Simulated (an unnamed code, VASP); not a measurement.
Pt in VASP and in the unnamed code

```xyz
1
Lattice="1.3853 0.7998 2.2577 -1.3853 0.7998 2.2577 0.0000 -1.5996 2.2577" Properties=species:S:1:pos:R:3 pbc="T T T"
Pt    0.0000    0.0000    0.0000
```

Alike in both runs: functional PBEsol; k mesh 9 × 9 × 9; occupations gaussian, width 0.1 eV; no spin polarisation.

The unnamed code relaxed the structure, and its values are those at the end. VASP's run is a single point on that final structure, the one shown.

|  | VASP | unnamed code |
| --- | --- | --- |
| version | VASP 6.6.1 | unnamed code |
| potentials or method | VASP PAW PBE potentials, release 64 (Pt), cutoff 500 eV | scalar-relativistic, plane waves, PAW |
| valence electrons in the cell | 10 | 18 |

|  | VASP | unnamed code | unnamed code less VASP |
| --- | --- | --- | --- |
| gap on the k mesh at the Fermi level (eV) | none | none | - |
| pressure (GPa) | -0.3 | 0.1 | +0.41 |

VASP's potentials were made for PBE, not for PBEsol. A gap of «none» marks a metal or a gap that the smearing closes. VASP's potentials hold 10 valence electrons a cell and the unnamed code's 18, so a difference there can come from the potentials and not from the codes.

Neither program's run includes spin-orbit coupling.
